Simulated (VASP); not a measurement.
# HfC (Pmm2) in VASP: notebook

HfC is run at these levels: PBE; tasks: electric field gradients, single point.

All numbers are computed with VASP 6.6.1; they aren't measurements. Logs are shortened: lines on timing, memory, paths and dates and some standing lists are left out, and cuts for length are marked.

**1. The cell of the first run**

It takes space group Pmm2 (No. 25, orthorhombic). Conventional cell: a = 2.439 Å, b = 4.695 Å, c = 2.562 Å, α = 90.00°, β = 90.00°, γ = 90.00°. Hf (site symmetry mm2) has 4 C at 2.43 to 3.03 Å and 4 Hf at 2.44 to 2.56 Å within 3.2 Å. C (site symmetry mm2) has 4 Hf at 2.43 to 3.03 Å and 4 C at 2.44 to 2.56 Å within 3.2 Å.

**2. Electric field gradients, PBE**

The input, INCAR:

```
PREC = Accurate
ENCUT = 520
EDIFF = 1E-8
ISMEAR = -1
SIGMA = 0.05
LREAL = F
LASPH = T
NELM = 120
ALGO = Normal
ISIF = 2
LWAVE = F
LCHARG = F
GGA = PE
LEFG = T
NBANDS = 14
GGA_COMPAT = F
```

The input, KPOINTS:

```
regular mesh
0
Gamma
  11 6 10
```

The input, POSCAR:

```
HfC
1.0
    2.4394258800      0.0000000000      0.0000000000
    0.0000000000      4.6949966100      0.0000000000
    0.0000000000      0.0000000000      2.5622747300
Hf C
1 1
Direct
    0.0000000000      0.0000000000      0.0000000000
    0.0000000000      0.5000000000      0.7500000000
```

Potentials or basis: VASP PAW PBE potentials, release 64 (Hf_pv, C).

Launch:

```bash
$ cat potpaw_PBE.64/Hf_pv/POTCAR potpaw_PBE.64/C/POTCAR > POTCAR
$ mpirun -np 1 vasp_std > vasp.out
```

OUTCAR:

```text
PREC = Accurate
   ENCUT = 520
   EDIFF = 1E-8
   ISMEAR = -1
   LREAL = F
   LASPH = T
   NELM = 120
   ISIF = 2
   GGA = PE

 ion  position               nearest neighbor table
   1  0.000  0.000  0.000-   2 2.43   2 2.43
   2  0.000  0.500  0.750-   1 2.43   1 2.43

  LATTYP: Found a simple orthorhombic cell.
 ALAT       =     2.4394258800
 B/A-ratio  =     1.0503597387
 C/A-ratio  =     1.9246317949

  Lattice vectors:

 A1 = (  -2.4394258800,   0.0000000000,   0.0000000000)
 A2 = (   0.0000000000,   0.0000000000,   2.5622747300)
 A3 = (   0.0000000000,   4.6949966100,   0.0000000000)

Analysis of symmetry for initial positions (statically):
=====================================================================
 Subroutine PRICEL returns:
 Original cell was already a primitive cell.

 Routine SETGRP: Setting up the symmetry group for a
 simple orthorhombic supercell.

 Subroutine GETGRP returns: Found  4 space group operations
 (whereof  4 operations were pure point group operations)
 out of a pool of  8 trial point group operations.

The static configuration has the point symmetry C_2v.

Analysis of symmetry for dynamics (positions and initial velocities):
=====================================================================
 Subroutine PRICEL returns:
 Original cell was already a primitive cell.

 Routine SETGRP: Setting up the symmetry group for a
 simple orthorhombic supercell.

 Subroutine GETGRP returns: Found  4 space group operations
 (whereof  4 operations were pure point group operations)
 out of a pool of  8 trial point group operations.

The dynamic configuration has the point symmetry C_2v.

 Subroutine INISYM returns: Found  4 space group operations
 (whereof  4 operations are pure point group operations),
 and found     1 'primitive' translations

----------------------------------------------------------------------------------------

                                     Primitive cell

  volume of cell :      29.3460

  direct lattice vectors                    reciprocal lattice vectors
     2.439425880  0.000000000  0.000000000     0.409932521  0.000000000  0.000000000
     0.000000000  4.694996610  0.000000000     0.000000000  0.212992699  0.000000000
     0.000000000  0.000000000  2.562274730     0.000000000  0.000000000  0.390278212

  length of vectors
     2.439425880  4.694996610  2.562274730     0.409932521  0.212992699  0.390278212

  position of ions in fractional coordinates (direct lattice)
     0.000000000  0.000000000  0.000000000
     0.000000000  0.500000000  0.750000000

  ion indices of the primitive-cell ions
   primitive index   ion index
                 1           1
                 2           2

----------------------------------------------------------------------------------------

 KPOINTS: regular mesh

Automatic generation of k-mesh.
 Grid dimensions read from file:
 generate k-points for:   11    6   10

 Generating k-lattice:

  Cartesian coordinates                     Fractional coordinates (reciprocal lattice)
     0.037266593  0.000000000  0.000000000     0.090909091  0.000000000  0.000000000
     0.000000000  0.035498783  0.000000000     0.000000000  0.166666667  0.000000000
     0.000000000  0.000000000  0.039027821     0.000000000  0.000000000  0.100000000

  Length of vectors
     0.037266593  0.035498783  0.039027821

  Shift w.r.t. Gamma in fractional coordinates (k-lattice)
     0.000000000  0.000000000  0.000000000

 Subroutine IBZKPT returns following result:
 ===========================================

 Found    144 irreducible k-points:

 Following reciprocal coordinates:
            Coordinates               Weight
  0.000000  0.000000  0.000000      1.000000
  0.090909  0.000000  0.000000      2.000000
  0.181818  0.000000  0.000000      2.000000
  0.272727  0.000000  0.000000      2.000000
  0.363636  0.000000  0.000000      2.000000
  0.454545  0.000000  0.000000      2.000000
[... 16 lines left out ...]
  0.363636  0.500000  0.000000      2.000000
  0.454545  0.500000  0.000000      2.000000
 [... further k-points ...]
   k-points           NKPTS =    144   k-points in BZ     NKDIM =    144   number of bands    NBANDS=     14
   number of dos      NEDOS =    301   number of ions     NIONS =      2
   total plane-waves  NPLWV =  12960
   dimension x,y,z NGX =    18 NGY =   36 NGZ =   20
   dimension x,y,z NGXF=    36 NGYF=   72 NGZF=   40
   ions per type =               1   1
   NGX,Y,Z   is equivalent  to a cutoff of  12.27, 12.75, 12.98 a.u.
   NGXF,Y,Z  is equivalent  to a cutoff of  24.53, 25.49, 25.95 a.u.
 SYSTEM =  unknown system
   PREC   = accura    normal or accurate (medium, high low for compatibility)
   ISTART =      0    job   : 0-new  1-cont  2-samecut
   ICHARG =      2    charge: 1-file 2-atom 10-const
   ISPIN  =      1    spin polarized calculation?
   LNONCOLLINEAR =      F non collinear calculations
   LSORBIT =      F    spin-orbit coupling
   LASPH  =      T    aspherical Exc in radial PAW
   ENCUT  =  520.0 eV  38.22 Ry    6.18 a.u.   4.54  8.73  4.76*2*pi/ulx,y,z
   NELM   =    120;   NELMIN=  2; NELMDL= -5     # of ELM steps
   EDIFF  = 0.1E-07   stopping-criterion for ELM
   LREAL  =      F    real-space projection
   EDIFFG = 0.1E-06   stopping-criterion for IOM
   NSW    =      0    number of steps for IOM
   IBRION =     -1    ionic relax: 0-MD 1-quasi-New 2-CG
   NFREE  =      0    steps in history (QN), initial steepest desc. (CG)
   ISIF   =      2    stress and relaxation
   ISYM   =      2    0-nonsym 1-usesym 2-fastsym
   POTIM  = 0.5000    time-step for ionic-motion
   TEBEG  =    0.0;   TEEND  =   0.0 temperature during run
   PSTRESS=    0.0 pullay stress
   NELECT =      14.0000    total number of electrons
   NUPDOWN=      -1.0000    fix difference up-down
   EMIN   =  10.00;   EMAX   =-10.00  energy-range for DOS
   EFERMI =   0.00;   METHOD = LEGACY
   ISMEAR =    -1;   SIGMA  =   0.05  broadening in eV -4-tet -1-fermi 0-gaus
   EFERMI_NEDOS =   21; number of points for ismear=-14 and -15
   IALGO  =     38    algorithm
   IMIX   =      4    mixing-type and parameters
     AMIX     =   0.40;   BMIX     =  1.00
     AMIX_MAG =   1.60;   BMIX_MAG =  1.00
  volume/ion in A,a.u.               =      14.67        99.02
  Fermi-wavevector in a.u.,A,eV,Ry     =   1.279189  2.417316 22.263539  1.636324
  Thomas-Fermi vector in A             =   2.411689
   LORBIT       =      0    0 simple, 1 ext, 2 COOP (PROOUT), +10 PAW based schemes
   GGA     = PE    functional components
   LHFCALC =     F    Hartree Fock is set to
   AEXX    =    0.0000 exact exchange contribution
   IVDW    =     0    specifies the selected vdW correction
   LEPSILON=     F    determine dielectric tensor
   LRPA    =     F    only Hartree local field effects (RPA)
 non-spin polarized calculation
  energy-cutoff  :      520.00
  volume of cell :       29.35
 maximum number of plane-waves:       822
 NGX is ok and might be reduce to    18

 number of electron      14.0000001 magnetization

 Free energy of the ion-electron system (eV)
  ---------------------------------------------------
  ext. energy  EPLUGINS =         0.00000000
  ---------------------------------------------------
  free energy    TOTEN  =       -14.11617206 eV

  energy without entropy =      -14.10266861  energy(sigma->0) =      -14.10942033

 E-fermi :   4.5344     XC(G=0): -11.4836

 val. band max:        4.5255881216   @ k =   0.4545   0.0000   0.0000
 cond. band min:       4.5404900646   @ k =   0.1818   0.3333   0.1000
 fundamental gap:      0.0149019430
 Fermi energy:         4.5343732276

 k-point     1 :       0.0000    0.0000    0.0000
  band No.  band energies     occupation
      1     -25.6951      2.00000
      2     -24.3737      2.00000
      3     -23.9254      2.00000
      4      -7.2778      2.00000
      5       0.1356      2.00000
      6       1.9882      2.00000
      7       2.1841      2.00000
      8       7.6061      0.00000
      9       8.9411      0.00000
     10       9.5937      0.00000
     11      10.7857      0.00000
     12      12.0604      0.00000
     13      14.9788      0.00000
     14      15.0949      0.00000

 k-point     2 :       0.0909    0.0000    0.0000
  band No.  band energies     occupation
      1     -25.6549      2.00000
      2     -24.3425      2.00000
      3     -24.2823      2.00000
      4      -7.1104      2.00000
      5       0.5616      2.00000
      6       2.0694      2.00000
      7       2.6779      2.00000
      8       7.6881      0.00000
      9       8.2399      0.00000
     10       9.7061      0.00000
     11      10.1344      0.00000
     12      11.2986      0.00000
     13      14.1443      0.00000
     14      16.1702      0.00000

 k-point     3 :       0.1818    0.0000    0.0000
  band No.  band energies     occupation
      1     -25.5456      2.00000
      2     -25.1706      2.00000
      3     -24.2578      2.00000
      4      -6.6279      2.00000
      5       1.3641      2.00000
      6       2.2845      2.00000
      7       4.2347      1.99502
      8       6.6867      0.00000
      9       7.9688      0.00000
     10       8.0025      0.00000
     11      10.0220      0.00000
     12      11.4327      0.00000
     13      12.2571      0.00000
     14      17.6331      0.00000
[... 324 lines left out ...]
 k-point    23 :       0.3636    0.5000    0.0000
  band No.  band energies     occupation
      1     -27.0826      2.00000
      2     -25.2698      2.00000
      3     -24.0387      2.00000
      4      -4.3440      2.00000
      5       1.1328      2.00000
      6       1.1802      2.00000
      7       3.6345      2.00000
      8       6.2657      0.00000
      9       8.2761      0.00000
     10       8.7651      0.00000
     11       9.0547      0.00000
     12      11.9104      0.00000
     13      14.2952      0.00000
     14      17.9655      0.00000

 k-point    24 :       0.4545    0.5000    0.0000
  band No.  band energies     occupation
      1     -27.5663      2.00000
      2     -25.1841      2.00000
      3     -23.9746      2.00000
      4      -3.5022      2.00000
      5      -0.1916      2.00000
      6       1.7950      2.00000
      7       4.0137      1.99994
      8       5.5594      0.00000
      9       8.2634      0.00000
     10       8.3710      0.00000
     11       8.9528      0.00000
     12      12.1841      0.00000
     13      14.8215      0.00000
     14      17.7119      0.00000

 [... further k-points ...]

------------------------ aborting loop because EDIFF is reached ----------------------------------------

  FORCE on cell =-STRESS in cart. coord.  units (eV):
  Direction    XX          YY          ZZ          XY          YZ          ZX
  --------------------------------------------------------------------------------------
  -------------------------------------------------------------------------------------
  Total       10.1726718     -9.2464826      4.9769733      0.0000000      0.0000000      0.0000000
  in kB      555.3886663   -504.8223026    271.7235588      0.0000000      0.0000000      0.0000000
  external PRESSURE =     107.4299742 kB  Pullay stress =       0.0000000 kB

 VOLUME and BASIS-vectors are now :
 -----------------------------------------------------------------------------
  energy-cutoff  :      520.00
  volume of cell :       29.35
      direct lattice vectors                 reciprocal lattice vectors
     2.439425880  0.000000000  0.000000000     0.409932521  0.000000000  0.000000000
     0.000000000  4.694996610  0.000000000     0.000000000  0.212992699  0.000000000
     0.000000000  0.000000000  2.562274730     0.000000000  0.000000000  0.390278212

 POSITION                                       TOTAL-FORCE (eV/Angst)
 -----------------------------------------------------------------------------------
      0.00000      0.00000      0.00000         0.000000      0.000000      0.130506
      0.00000      2.34750      1.92171         0.000000      0.000000     -0.130506
 -----------------------------------------------------------------------------------
    total drift:                               -0.000000      0.000000      0.000204

  FREE ENERGIE OF THE ION-ELECTRON SYSTEM (eV)
  ---------------------------------------------------
  free  energy   TOTEN  =       -14.1161720551 eV

  energy  without entropy=      -14.1026686093  energy(sigma->0) =      -14.10942033

 Electric field gradients (V/A^2)
---------------------------------------------------------------------
 ion       V_xx      V_yy      V_zz      V_xy      V_xz      V_yz
---------------------------------------------------------------------
   1     252.234  -308.396    56.162     0.000    -0.000     0.000
   2      36.646   -62.169    25.522     0.000    -0.000     0.000
---------------------------------------------------------------------

 Electric field gradients after diagonalization (V/A^2)
 (convention: |V_zz| > |V_xx| > |V_yy|)
----------------------------------------------------------------------
 ion       V_xx      V_yy      V_zz     asymmetry (V_yy - V_xx)/ V_zz
----------------------------------------------------------------------
   1     252.234    56.162  -308.396       0.636
   2      36.646    25.522   -62.169       0.179
----------------------------------------------------------------------

           NMR quadrupolar parameters

 Cq : quadrupolar parameter    Cq=e*Q*V_zz/h
 eta: asymmetry parameters     (V_yy - V_xx)/ V_zz
 Q  : nuclear electric quadrupole moment in mb (millibarn)
----------------------------------------------------------------------
 ion       Cq(MHz)       eta       Q (mb)
----------------------------------------------------------------------
   1      -0.746       0.636       1.000
   2      -0.150       0.179       1.000
----------------------------------------------------------------------
```

It took 89 s on 1 thread of Intel Xeon 8259CL, shared host; peak memory 0.18 GiB.

What came out:

| Quantity | Value |
| --- | --- |
| Free energy | -14.1162 eV |
| Pressure | 10.7 GPa |
| Largest force | 0.131 eV/Å |
| Band gap on the k mesh | zero (bands 7 and 8 overlap by 1.68 eV) |
| Largest electric field gradient by atom | Hf -308.4; C -62.2 V/Å² |

Forces in eV/Å, atoms in the order of the input:
```
Hf   0.000  0.000  0.131
C    0.000  0.000 -0.131
```

Electric field gradients, principal values (V/Å²):
```csv
atom,least,middle,greatest (by size)
1 Hf,56.162,252.234,-308.396
2 C,25.522,36.646,-62.169
```

Caveat: the stress differs along the axes, from -50 to 56 GPa; without QUAD_EFG the Cq values of the log hold for a quadrupole moment of 1 mb, not for the nuclei; spin-orbit coupling is left out, which moves the levels of the heavy elements.

**3. Single point, PBE**

POSCAR is that of step 2.

The input, INCAR.step1:

```
PREC     = Accurate       # precision mode
ENCUT    = 520            # plane-wave cutoff, eV
EDIFF    = 1E-6           # SCF threshold, eV
ISMEAR   = -1             # smearing method
SIGMA    = 0.05           # smearing width, eV
LREAL    = F              # projectors in reciprocal space
LASPH    = T              # aspherical terms in the spheres
NELM     = 120            # most SCF steps
ALGO     = Normal         # electronic algorithm
ISIF     = 2              # what is computed and relaxed
LWAVE    = F              # write WAVECAR
LCHARG   = T              # write CHGCAR
LMAXMIX  = 4              # l up to which the mixer works
GGA      = PE             # functional
NBANDS   = 14             # bands
GGA_COMPAT= F            
NEDOS    = 2001           # points of the DOS
LORBIT   = 11             # projections on sites
```

The input, KPOINTS.step1:

```
Automatic mesh
0
Gamma
  11 6 10
```

The input, INCAR.step2:

```
PREC     = Accurate       # precision mode
ENCUT    = 520            # plane-wave cutoff, eV
EDIFF    = 1E-6           # SCF threshold, eV
ISMEAR   = -5             # smearing method
SIGMA    = 0.05           # smearing width, eV
LREAL    = F              # projectors in reciprocal space
LASPH    = T              # aspherical terms in the spheres
NELM     = 120            # most SCF steps
ALGO     = Normal         # electronic algorithm
ISIF     = 2              # what is computed and relaxed
LWAVE    = F              # write WAVECAR
LCHARG   = F              # write CHGCAR
LMAXMIX  = 4              # l up to which the mixer works
GGA      = PE             # functional
LORBIT   = 11             # projections on sites
NBANDS   = 14             # bands
NEDOS    = 1001           # points of the DOS
ICHARG   = 11             # starting density
GGA_COMPAT= F
```

The input, KPOINTS.step2:

```
Automatic mesh
0
Gamma
  17 9 15
```

Potentials or basis: VASP PAW PBE potentials, release 64 (Hf_pv, C).

Launch:

```bash
$ cat potpaw_PBE.64/Hf_pv/POTCAR potpaw_PBE.64/C/POTCAR > POTCAR
$ cp INCAR.step1 INCAR
$ cp KPOINTS.step1 KPOINTS
$ mpirun -np 1 vasp_std > vasp.out
$ cp INCAR.step2 INCAR
$ cp KPOINTS.step2 KPOINTS
$ mpirun -np 1 vasp_std > vasp.out
```

Run time: 3.1 min. Hardware: 1 thread of Intel Xeon 8259CL, shared host; peak memory 0.27 GiB.

Results (log left out):

| Property | Result |
| --- | --- |
| Valence electrons inside the program's atomic spheres | Hf 8.99; C 2.07 |

Levels at points of the mesh, in eV from the Fermi level:
| k point | band 5 | band 6 | band 7 | band 8 | band 9 | band 10 |
| --- | --- | --- | --- | --- | --- | --- |
| (0.00, 0.00, 0.00) | -4.33 | -2.48 | -2.28 | 3.14 | 4.48 | 5.13 |

Caveat: spin-orbit coupling is left out, which moves the levels of the heavy elements.
